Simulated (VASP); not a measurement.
# CoSi2 (Fm-3m) in VASP: further runs

CoSi2 is run at these levels: LDA, PBE+D4, PBE+D3(BJ), r2SCAN; tasks: single point, relaxation of cell and atoms.

Everything below comes from runs of VASP 6.6.1. Logs are shortened: lines on timing, memory, paths and dates and some standing lists are left out, and cuts for length are marked.

**1. The cell of the first run**

It takes space group Fm-3m (No. 225, cubic). The conventional cell has a = 5.275 Å, b = 5.275 Å, c = 5.275 Å, α = 90.00°, β = 90.00°, γ = 90.00°. Co (site symmetry m-3m) has 8 Si at 2.28 Å within 3.0 Å. Si (site symmetry -43m) has 4 Co at 2.28 Å and 6 Si at 2.64 Å within 3.0 Å.

**2. Single point, LDA, collinear spin, ferromagnetic start**

INCAR

```
SYSTEM = CoSi2
PREC     = Accurate       ! precision mode
ENCUT    = 520            ! plane-wave cutoff, eV
EDIFF    = 1E-7           ! SCF threshold, eV
ISMEAR   = -1             ! smearing method
SIGMA    = 0.1            ! smearing width, eV
LREAL    = .FALSE.        ! projectors in reciprocal space
LASPH    = .TRUE.         ! aspherical terms in the spheres
NELM     = 150            ! most SCF steps
ALGO     = Normal         ! electronic algorithm
ISIF     = 2              ! what is computed and relaxed
LWAVE    = .FALSE.        ! write WAVECAR
LCHARG   = .FALSE.        ! write CHGCAR
ISPIN    = 2              ! spin polarisation
MAGMOM   = 1.8 0 0        ! initial moments
LORBIT   = 11             ! projections on sites
LMAXMIX  = 4              ! l up to which the mixer works
GGA      = CA             ! functional
NBANDS   = 20             ! bands
```

KPOINTS

```
regular mesh
0
G
  10 10 10
  0 0 0
```

POSCAR

```
CoSi2
1.0
    0.0000000000      2.6372740710      2.6372740710
    2.6372740710      0.0000000000      2.6372740710
    2.6372740710      2.6372740710      0.0000000000
Co Si
1 2
Direct
    0.0000000000      0.0000000000      0.0000000000
    0.2500000000      0.2500000000      0.2500000000
    0.7500000000      0.7500000000      0.7500000000
```

Potentials or basis: VASP PAW LDA potentials, release 64 (Co, Si).

On the command line:

```sh
cat potpaw_LDA.64/Co/POTCAR potpaw_LDA.64/Si/POTCAR > POTCAR
mpirun -np 1 vasp_std > vasp.out
```

OUTCAR:

```text
SYSTEM = CoSi2
   PREC = Accurate
   ENCUT = 520
   EDIFF = 1E-7
   ISMEAR = -1
   LREAL = .FALSE.
   LASPH = .TRUE.
   NELM = 150
   ISIF = 2
   ISPIN = 2
   LORBIT = 11
   GGA = CA

 ion  position               nearest neighbor table
   1  0.000  0.000  0.000-   3 2.28   3 2.28   3 2.28   2 2.28   3 2.28   2 2.28   2 2.28   2 2.28

   2  0.250  0.250  0.250-   1 2.28   1 2.28   1 2.28   1 2.28   3 2.64   3 2.64   3 2.64   3 2.64
                             3 2.64   3 2.64
   3  0.750  0.750  0.750-   1 2.28   1 2.28   1 2.28   1 2.28   2 2.64   2 2.64   2 2.64   2 2.64
                             2 2.64   2 2.64

  LATTYP: Found a face centered cubic cell.
 ALAT       =     5.2745481420

  Lattice vectors:

 A1 = (   0.0000000000,   2.6372740710,   2.6372740710)
 A2 = (   2.6372740710,   0.0000000000,   2.6372740710)
 A3 = (   2.6372740710,   2.6372740710,   0.0000000000)

Analysis of symmetry for initial positions (statically):
=====================================================================
 Subroutine PRICEL returns:
 Original cell was already a primitive cell.

 Routine SETGRP: Setting up the symmetry group for a
 face centered cubic supercell.

 Subroutine GETGRP returns: Found 48 space group operations
 (whereof 48 operations were pure point group operations)
 out of a pool of 48 trial point group operations.

The static configuration has the point symmetry O_h .

Analysis of symmetry for dynamics (positions and initial velocities):
=====================================================================
 Subroutine PRICEL returns:
 Original cell was already a primitive cell.

 Routine SETGRP: Setting up the symmetry group for a
 face centered cubic supercell.

 Subroutine GETGRP returns: Found 48 space group operations
 (whereof 48 operations were pure point group operations)
 out of a pool of 48 trial point group operations.

The dynamic configuration has the point symmetry O_h .

Analysis of structural, dynamic, and magnetic symmetry:
=====================================================================
 Subroutine PRICEL returns:
 Original cell was already a primitive cell.

 Routine SETGRP: Setting up the symmetry group for a
 face centered cubic supercell.

 Subroutine GETGRP returns: Found 48 space group operations
 (whereof 48 operations were pure point group operations)
 out of a pool of 48 trial point group operations.

The overall configuration has the point symmetry O_h .

 Subroutine INISYM returns: Found 48 space group operations
 (whereof 48 operations are pure point group operations),
 and found     1 'primitive' translations
[... 122 lines left out ...]
   GGA     = CA    functional components
   LHFCALC =     F    Hartree Fock is set to
   AEXX    =    0.0000 exact exchange contribution
   IVDW    =     0    specifies the selected vdW correction
   LEPSILON=     F    determine dielectric tensor
   LRPA    =     F    only Hartree local field effects (RPA)
 spin polarized calculation
  energy-cutoff  :      520.00
  volume of cell :       36.69
 maximum number of plane-waves:       999
   NGX = 13   NGY = 13   NGZ = 13

 number of electron      17.0000008 magnetization       0.0000644

 number of electron      17.0000008 magnetization      -0.0000807

 Free energy of the ion-electron system (eV)
  ---------------------------------------------------
  ext. energy  EPLUGINS =         0.00000000
  ---------------------------------------------------
  free energy    TOTEN  =       -21.94514909 eV

  energy without entropy =      -21.91194077  energy(sigma->0) =      -21.92854493

 E-fermi :  10.6447     XC(G=0): -12.1195

 val. band max:       10.5794419698   @ k =   0.4000   0.0000   0.0000
 cond. band min:      10.6565990642   @ k =  -0.2000   0.3000   0.1000
 fundamental gap:      0.0771570944
 Fermi energy:        10.6447180250

 spin component 1

 k-point     1 :       0.0000    0.0000    0.0000
  band No.  band energies     occupation
      1      -2.7992      1.00000
      2       6.3259      1.00000
      3       6.3259      1.00000
      4       6.3259      1.00000
      5       8.5614      1.00000
      6       8.5614      1.00000
[... 541 lines left out ...]
     19      25.1249      0.00000
     20      25.5882      0.00000

 [... further k-points ...]

 spin component 2

 k-point     1 :       0.0000    0.0000    0.0000
  band No.  band energies     occupation
      1      -2.7992      1.00000
      2       6.3259      1.00000
      3       6.3259      1.00000
      4       6.3259      1.00000
      5       8.5615      1.00000
      6       8.5615      1.00000
[... 541 lines left out ...]
     19      25.1249      0.00000
     20      25.5882      0.00000

 [... further k-points ...]

------------------------ aborting loop because EDIFF is reached ----------------------------------------

  FORCE on cell =-STRESS in cart. coord.  units (eV):
  Direction    XX          YY          ZZ          XY          YZ          ZX
  --------------------------------------------------------------------------------------
  -------------------------------------------------------------------------------------
  Total        0.0577223      0.0577223      0.0577223     -0.0000000      0.0000000     -0.0000000
  in kB        2.5209169      2.5209169      2.5209169     -0.0000000      0.0000000     -0.0000000
  external PRESSURE =       2.5209169 kB  Pullay stress =       0.0000000 kB

 VOLUME and BASIS-vectors are now :
 -----------------------------------------------------------------------------
  energy-cutoff  :      520.00
  volume of cell :       36.69
      direct lattice vectors                 reciprocal lattice vectors
     0.000000000  2.637274071  2.637274071    -0.189589700  0.189589700  0.189589700
     2.637274071  0.000000000  2.637274071     0.189589700 -0.189589700  0.189589700
     2.637274071  2.637274071  0.000000000     0.189589700  0.189589700 -0.189589700

 POSITION                                       TOTAL-FORCE (eV/Angst)
 -----------------------------------------------------------------------------------
      0.00000      0.00000      0.00000         0.000000     -0.000000      0.000000
      1.31864      1.31864      1.31864        -0.000000      0.000000     -0.000000
      3.95591      3.95591      3.95591         0.000000     -0.000000      0.000000
 -----------------------------------------------------------------------------------
    total drift:                               -0.000000     -0.000000      0.000000

  FREE ENERGIE OF THE ION-ELECTRON SYSTEM (eV)
  ---------------------------------------------------
  free  energy   TOTEN  =       -21.9451490912 eV

  energy  without entropy=      -21.9119407713  energy(sigma->0) =      -21.92854493

 total charge

# of ion       s       p       d       tot
------------------------------------------
    1        0.567   0.774   7.668   9.009
    2        0.723   0.910   0.000   1.633
    3        0.723   0.910   0.000   1.633
--------------------------------------------------
tot          2.013   2.594   7.668  12.275

 magnetization (x)

# of ion       s       p       d       tot
------------------------------------------
    1        0.000   0.000   0.000   0.000
    2       -0.000  -0.000   0.000  -0.000
    3       -0.000  -0.000   0.000  -0.000
--------------------------------------------------
tot         -0.000   0.000   0.000   0.000
```

Run time: 68 s. Hardware: 1 thread of Intel Xeon Platinum 8375C at 2.90GHz (Ice Lake), shared host; peak memory 0.18 GiB.

Results:

- Free energy: -21.9451 eV
- Pressure: 0.3 GPa
- Net moment: 0.00 μB per cell
- Valence electrons inside the program's atomic spheres: Co 9.01; Si 1.63

Levels at points of the mesh, in eV from the Fermi level:
Spin up:
```csv
k point,band 7,band 8,band 9,band 10,band 11,band 12
"(0.00, 0.00, 0.00)",1.12,3.47,3.47,3.47,3.58,3.58
"(0.50, 0.00, 0.00)",-1.79,-0.48,-0.48,2.77,3.55,3.55
"(0.50, 0.50, 0.00)",-2.15,-2.07,-1.46,1.72,2.93,8.65
```
Spin down:
```
           k point  band 6  band 7  band 8  band 9  band 10  band 11  band 12  band 13
(0.00, 0.00, 0.00)   -2.08    1.12    3.47    3.47     3.47     3.58     3.58     3.58
(0.50, 0.00, 0.00)   -1.79   -1.79   -0.48   -0.48     2.77     3.55     3.55     4.68
(0.50, 0.50, 0.00)   -2.15   -2.15   -2.07   -1.46     1.72     2.93     8.65     9.94
```

Caveat: the moments typed at the start vanished in this run.

**3. Single point, PBE+D4, collinear spin, ferromagnetic start**

This run uses another cell than the first one, of 12.46 Å³/atom.

INCAR

```
PREC = Accurate
ENCUT = 520
EDIFF = 1E-7
ISMEAR = -1
SIGMA = 0.1
LREAL = False
LASPH = True
NELM = 150
ALGO = Normal
ISIF = 2
LWAVE = False
LCHARG = False
ISPIN = 2
MAGMOM = 1.8 0 0
LORBIT = 11
LMAXMIX = 4
GGA = PE
IVDW = 13
NBANDS = 20
```

KPOINTS

```
regular mesh
0
Gamma
  10 10 10
```

POSCAR

```
CoSi2
1.0
    0.0000000000      2.6538851135      2.6538851135
    2.6538851135      0.0000000000      2.6538851135
    2.6538851135      2.6538851135      0.0000000000
Co Si
1 2
Direct
    0.0000000000      0.0000000000      0.0000000000
    0.2500000000      0.2500000000      0.2500000000
    0.7500000000      0.7500000000      0.7500000000
```

Potentials or basis: VASP PAW PBE potentials, release 64 (Co, Si).

On the command line:

```sh
cat potpaw_PBE.64/Co/POTCAR potpaw_PBE.64/Si/POTCAR > POTCAR
mpirun -np 1 vasp_std > vasp.out
```

Run time: 97 s. Hardware: 1 thread of Intel Xeon Platinum 8375C at 2.90GHz (Ice Lake), shared host; peak memory 0.2 GiB.

The run converged. Its results:

```
Free energy                                           : -20.7078 eV
Pressure                                              : -0.2 GPa
Net moment                                            : 0.00 μB per cell
Valence electrons inside the program's atomic spheres : Co 8.93; Si 1.61
Dispersion energy per atom                            : -0.471 eV
```

Levels at points of the mesh, in eV from the Fermi level:
Spin up:
```csv
k point,band 7,band 8,band 9,band 10,band 11,band 12
"(0.00, 0.00, 0.00)",1.02,3.45,3.45,3.45,3.51,3.51
"(0.50, 0.00, 0.00)",-1.71,-0.50,-0.50,2.78,3.48,3.48
"(0.50, 0.50, 0.00)",-2.04,-2.00,-1.41,1.67,2.93,8.57
```
Spin down:
| k point | band 6 | band 7 | band 8 | band 9 | band 10 | band 11 | band 12 | band 13 |
| --- | --- | --- | --- | --- | --- | --- | --- | --- |
| (0.00, 0.00, 0.00) | -2.01 | 1.02 | 3.45 | 3.45 | 3.45 | 3.51 | 3.51 | 3.51 |
| (0.50, 0.00, 0.00) | -1.71 | -1.71 | -0.50 | -0.50 | 2.78 | 3.48 | 3.48 | 4.58 |
| (0.50, 0.50, 0.00) | -2.04 | -2.04 | -2.00 | -1.41 | 1.67 | 2.93 | 8.57 | 9.85 |

Caveat: the moments typed at the start vanished in this run.

**4. Single point, PBE+D3(BJ), collinear spin, ferromagnetic start**

This run uses another cell than the first one, of 12.44 Å³/atom.

INCAR

```
SYSTEM = CoSi2
  ALGO = Normal
  EDIFF = 1E-6
  ENCUT = 520
  GGA = PE
  ISIF = 2
  ISMEAR = -1
  ISPIN = 2
  IVDW = 12
  LASPH = .TRUE.
  LCHARG = .TRUE.
  LELF = .TRUE.
  LMAXMIX = 4
  LORBIT = 11
  LREAL = .FALSE.
  LVHAR = .TRUE.
  LWAVE = .FALSE.
  MAGMOM = 1.8 0 0
  NBANDS = 20
  NELM = 150
  PREC = Accurate
  SIGMA = 0.1
```

KPOINTS

```
k-points
0
G
  10 10 10
  0 0 0
```

POSCAR

```
CoSi2
1.0
    0.0000000000      2.6524517480      2.6524517480
    2.6524517480      0.0000000000      2.6524517480
    2.6524517480      2.6524517480      0.0000000000
Co Si
1 2
Direct
    0.0000000000      0.0000000000      0.0000000000
    0.2500000000      0.2500000000      0.2500000000
    0.7500000000      0.7500000000      0.7500000000
```

Potentials or basis: VASP PAW PBE potentials, release 64 (Co, Si).

On the command line:

```sh
cat potpaw_PBE.64/Co/POTCAR potpaw_PBE.64/Si/POTCAR > POTCAR
mpirun -np 1 vasp_std > vasp.out
```

OUTCAR:

```text
SYSTEM = CoSi2
   EDIFF = 1E-6
   ENCUT = 520
   GGA = PE
   ISIF = 2
   ISMEAR = -1
   ISPIN = 2
   IVDW = 12
   LASPH = .TRUE.
   LORBIT = 11
   LREAL = .FALSE.
   NELM = 150
   PREC = Accurate
 IVDW          = 12

 ion  position               nearest neighbor table
   1  0.000  0.000  0.000-   3 2.30   3 2.30   3 2.30   2 2.30   3 2.30   2 2.30   2 2.30   2 2.30

   2  0.250  0.250  0.250-   1 2.30   1 2.30   1 2.30   1 2.30   3 2.65   3 2.65   3 2.65   3 2.65
                             3 2.65   3 2.65
   3  0.750  0.750  0.750-   1 2.30   1 2.30   1 2.30   1 2.30   2 2.65   2 2.65   2 2.65   2 2.65
                             2 2.65   2 2.65

  LATTYP: Found a face centered cubic cell.
 ALAT       =     5.3049034960

  Lattice vectors:

 A1 = (   0.0000000000,   2.6524517480,   2.6524517480)
 A2 = (   2.6524517480,   0.0000000000,   2.6524517480)
 A3 = (   2.6524517480,   2.6524517480,   0.0000000000)

Analysis of symmetry for initial positions (statically):
=====================================================================
 Subroutine PRICEL returns:
[... 1308 lines left out ...]

 Edisp (eV)   -1.36632

 E8    (eV) :    -0.5753

  FORCE on cell =-STRESS in cart. coord.  units (eV):
  Direction    XX          YY          ZZ          XY          YZ          ZX
  --------------------------------------------------------------------------------------
  -------------------------------------------------------------------------------------
  Total      -0.04645    -0.04645    -0.04645     0.00000     0.00000    -0.00000
  in kB      -1.99409    -1.99409    -1.99409     0.00000     0.00000    -0.00000
  external pressure =       -1.99 kB  Pullay stress =        0.00 kB

 VOLUME and BASIS-vectors are now :
 -----------------------------------------------------------------------------
  energy-cutoff  :      520.00
  volume of cell :       37.32
      direct lattice vectors                 reciprocal lattice vectors
     0.000000000  2.652451748  2.652451748    -0.188504843  0.188504843  0.188504843
     2.652451748  0.000000000  2.652451748     0.188504843 -0.188504843  0.188504843
     2.652451748  2.652451748  0.000000000     0.188504843  0.188504843 -0.188504843

 POSITION                                       TOTAL-FORCE (eV/Angst)
 -----------------------------------------------------------------------------------
      0.00000      0.00000      0.00000        -0.000000      0.000000     -0.000000
      1.32623      1.32623      1.32623         0.000000     -0.000000     -0.000000
      3.97868      3.97868      3.97868         0.000000      0.000000      0.000000
 -----------------------------------------------------------------------------------
    total drift:                               -0.000000     -0.000000      0.000000

  FREE ENERGIE OF THE ION-ELECTRON SYSTEM (eV)
  ---------------------------------------------------
  free  energy   TOTEN  =       -20.6576132520 eV

  energy  without entropy=      -20.6238866664  energy(sigma->0) =      -20.64074996

 total charge

# of ion       s       p       d       tot
------------------------------------------
    1        0.555   0.755   7.624   8.935
    2        0.716   0.893   0.000   1.609
    3        0.716   0.893   0.000   1.609
--------------------------------------------------
tot          1.988   2.541   7.624  12.154

 magnetization (x)

# of ion       s       p       d       tot
------------------------------------------
    1       -0.000   0.000   0.000   0.000
    2        0.000  -0.000   0.000   0.000
    3        0.000  -0.000   0.000   0.000
--------------------------------------------------
tot          0.000   0.000   0.000   0.000
```

It took 75 s on 1 thread of Intel Xeon Platinum 8375C at 2.90GHz (Ice Lake), shared host; peak memory 0.21 GiB.

What came out:

```yaml
Free_energy: -20.6576 eV
Pressure: -0.2 GPa
Net_moment: 0.00 μB per cell
Valence_electrons_inside_the_program's_atomic_spheres: Co 8.94; Si 1.61
Dispersion_energy_per_atom: -0.455 eV
```

Caveat: the moments typed at the start vanished in this run.

[end of part 1 of 2]
